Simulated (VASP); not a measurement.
CaO:

```
Ca O
1.0
     0.00000    2.39000    2.39000
     2.39000    0.00000    2.39000
     2.39000    2.39000    0.00000
Ca O
1 1
Direct
  0.00000 0.00000 0.00000
  0.50000 0.50000 0.50000
```

```yaml
Program: VASP 6.6.1
Task: relaxation of cell and atoms
Functional: LDA
Potentials_or_basis: VASP PAW LDA potentials, release 64 (Ca_sv, O)
Cutoff: 600 eV
k_mesh: 8 × 8 × 8
Occupations: gaussian, width 0.02 eV
Spin: no spin polarisation
```

At the start: pressure -4.6 GPa; volume 13.65 Å³/atom.

Question: Where does the relaxation end?

Answer: Over 3 steps the energy falls by 7.9 meV/atom and the volume is 13.12 Å³/atom (-3.9 %); space group Fm-3m (No. 225, to 0.1 Å) before and after.

The path:
```csv
step,energy change (eV),largest force (eV/Å),pressure (GPa),volume (Å³)
1,0.0000,0.0000,-4.63,27.30
2,-0.0122,0.0000,2.45,25.77
3,-0.0158,0.0000,0.00,26.25
```

Final structure:
```
Ca O
1.0
     0.00000    2.35881    2.35881
     2.35881    0.00000    2.35881
     2.35881    2.35881    0.00000
Ca O
1 1
Cartesian
  0.0000 0.0000 0.0000
  2.3588 2.3588 2.3588
```

Timing: the LDA cell relaxation behind this (2 atoms in its input) took 17 s of wall time on one MPI rank of Intel Xeon 8481C. Command: `mpirun -np 1 vasp_std > vasp.out`. The host was shared with other jobs.
